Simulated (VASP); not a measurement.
Write the native input for VASP 6.6.1 that does the following.

| Quantity | Value |
| --- | --- |
| Task | single point |
| Functional | PBEsol |
| Potentials or basis | VASP PAW PBE potentials, release 64 (Zn, Se) |
| Cutoff | 500 eV |
| k mesh | 8 × 8 × 8 |
| Occupations | gaussian, width 0.02 eV |
| Spin | no spin polarisation |
| Dipole correction | no |
| Further INCAR settings | ALGO = Normal; EDIFF = 1e-06; NBANDS = 16 |

The structure of ZnSe lies in POSCAR:

```
ZnSe
1.0
   -0.0225336173      2.8223355700      2.8448691873
    2.8223355700     -0.0225336173      2.8448691873
    2.7998019527      2.7998019527      0.0000000000
Zn Se
1 1
Direct
   -0.0013414996     -0.0013414996      0.0013414996
    0.2513414996      0.2513414996      0.2486585004
```

This cell differs from its parent crystal: strained cell.

The input as run:

INCAR

```
PREC = Accurate ; ENCUT = 500
EDIFF = 1E-6 ; ISMEAR = 0
SIGMA = 0.02 ; LREAL = F
LASPH = T ; NELM = 120
ALGO = Normal ; ISIF = 2
LWAVE = F ; LCHARG = F
GGA = PS ; NBANDS = 16
GGA_COMPAT = F
```

KPOINTS

```
regular mesh
0
Gamma
  8 8 8
```

Potentials or basis: VASP PAW PBE potentials, release 64 (Zn, Se).

Command:

```sh
$ cat potpaw_PBE.64/Zn/POTCAR potpaw_PBE.64/Se/POTCAR > POTCAR
$ mpirun -np 1 vasp_std > vasp.out
```

It gave:

* Pressure: -0.6 GPa
* Band gap on the k mesh: 1.13 eV

Caveat: the cell differs from its parent crystal (strained cell); the PAW data sets were made with another functional, which shifts forces and pressure a little.

Run time: 75 s on 1 thread of Intel Xeon 8259CL, on a shared host, peak memory 0.21 GiB.
